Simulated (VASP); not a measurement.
A run of VASP 6.6.1 is set up as follows.

Contents of INCAR:

```
SYSTEM = MgI2
PREC     = Accurate       ! precision mode
ENCUT    = 600            ! plane-wave cutoff, eV
EDIFF    = 1E-7           ! SCF threshold, eV
ISMEAR   = 0              ! smearing method
SIGMA    = 0.02           ! smearing width, eV
LREAL    = .False.        ! projectors in reciprocal space
LASPH    = .True.         ! aspherical terms in the spheres
NELM     = 120            ! most SCF steps
ALGO     = Normal         ! electronic algorithm
ISIF     = 4              ! what is computed and relaxed
LWAVE    = .False.        ! write WAVECAR
LCHARG   = .False.        ! write CHGCAR
GGA      = PE             ! functional
IVDW     = 12             ! dispersion correction
IBRION   = 2              ! ionic algorithm
NSW      = 50             ! ionic steps
EDIFFG   = -0.01          ! ionic threshold
GGA_COMPAT= .False.      
NELMIN   = 4
```

File KPOINTS:

```
regular mesh
0
Gamma
  6 6 4
  0 0 0
```

File POSCAR:

```
MgI2
1.0
    4.0222711564      0.0000000000      0.0000000000
   -2.0111355782      3.4833890023      0.0000000000
    0.0000000000      0.0000000000      6.5505606018
Mg I
1 2
Direct
    0.0000000000      0.0000000000      0.0000000000
    0.3333333333      0.6666666667      0.2533468645
    0.6666666667      0.3333333333      0.7466531355
```

Potentials or basis: VASP PAW PBE potentials, release 64 (Mg, I).

Run with:

```console
$ cat potpaw_PBE.64/Mg/POTCAR potpaw_PBE.64/I/POTCAR > POTCAR
$ mpirun -np 1 vasp_std > vasp.out
```

Question: Predict the band gap on the k mesh.

Answer: 3.38 eV (least direct gap 3.84 eV).

Question: Predict the dispersion energy per atom.

Answer: -0.347 eV.

Final structure:
```yaml
crystal:
  lattice:
    - [4.03465, 0.00000, 0.00000]
    - [-2.01733, 3.49411, 0.00000]
    - [0.00000, 0.00000, 6.51042]
  atoms:
    - { symbol: Mg, position: [0.00000, 0.00000, 0.00000] }
    - { symbol: I, position: [0.33333, 0.66667, 0.25703] }
    - { symbol: I, position: [0.66667, 0.33333, 0.74297] }
```

Caveat: spin-orbit coupling is left out, which moves the levels of the heavy elements. A k mesh can miss the band edges.

Run time: the PBE+D3(BJ) cell relaxation behind this (3 atoms in its input) took 1.9 min (wall time) on one MPI rank of Intel Xeon 8481C. The host was shared, so the time is rough.
